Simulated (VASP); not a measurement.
Write the native input for VASP 6.6.1 that does the following.

| Property | Result |
| --- | --- |
| Task | single point |
| Functional | B3LYP |
| Potentials or basis | VASP PAW PBE potentials, release 64 (Ta_pv) |
| Cutoff | 520 eV |
| k mesh | 6 × 6 × 6 |
| Occupations | fermi-dirac, width 0.05 eV |
| Spin | no spin polarisation |
| Dipole correction | no |
| Grid for exact exchange (PRECFOCK) | Normal |
| Further INCAR settings | ALGO = Normal; EDIFF = 1e-07; NBANDS = 12 |
| Share of exact exchange | 0.2 |

Crystal: Ta.

```
Ta
1.0
    -1.65128    1.65128    1.65128
     1.65128   -1.65128    1.65128
     1.65128    1.65128   -1.65128
Ta
1
Direct
  0.00000 0.00000 0.00000
```

One way to write it, as run:

POSCAR

```
Ta
1.0
   -1.6512800000      1.6512800000      1.6512800000
    1.6512800000     -1.6512800000      1.6512800000
    1.6512800000      1.6512800000     -1.6512800000
Ta
1
Direct
    0.0000000000      0.0000000000      0.0000000000
```

INCAR.step1

```
PREC = Accurate
ENCUT = 520
EDIFF = 1E-5
ISMEAR = -1
SIGMA = 0.05
LREAL = F
LASPH = T
NELM = 80
ALGO = Normal
ISIF = 2
LWAVE = T
NBANDS = 12
GGA = PE
```

INCAR.step2

```
PREC = Accurate
ENCUT = 520
EDIFF = 1E-7
ISMEAR = -1
SIGMA = 0.05
LREAL = F
LASPH = T
NELM = 80
ALGO = Normal
ISIF = 2
LWAVE = F
LCHARG = T
GGA = B3
LHFCALC = T
AEXX = 0.2
AGGAX = 0.72
AGGAC = 0.81
ALDAC = 0.19
PRECFOCK = Normal
LELF = T
LVHAR = T
NBANDS = 12
ISTART = 1
```

KPOINTS

```
Automatic mesh
0
Gamma
  6 6 6
```

Potentials or basis: VASP PAW PBE potentials, release 64 (Ta_pv).

The run is started by

```console
$ cat potpaw_PBE.64/Ta_pv/POTCAR > POTCAR
$ cp INCAR.step1 INCAR
$ mpirun -np 1 vasp_std > vasp.out
$ cp INCAR.step2 INCAR
$ mpirun -np 1 vasp_std > vasp.out
```

Results of the run:

| Item | Value |
| --- | --- |
| Pressure | 8.7 GPa |
| Band gap on the k mesh | zero (an odd number of electrons rules out a gap without spin polarisation) |

Caveat: the k points lie up to 0.45 Å⁻¹ apart, too coarse for converged energies and pressures of a metal; the PAW data sets were made with another functional, which shifts forces and pressure a little; spin-orbit coupling is left out, which moves the levels of the heavy elements.

Run time: 29 min on 1 thread of AMD EPYC 7571, on a shared host, peak memory 0.12 GiB.
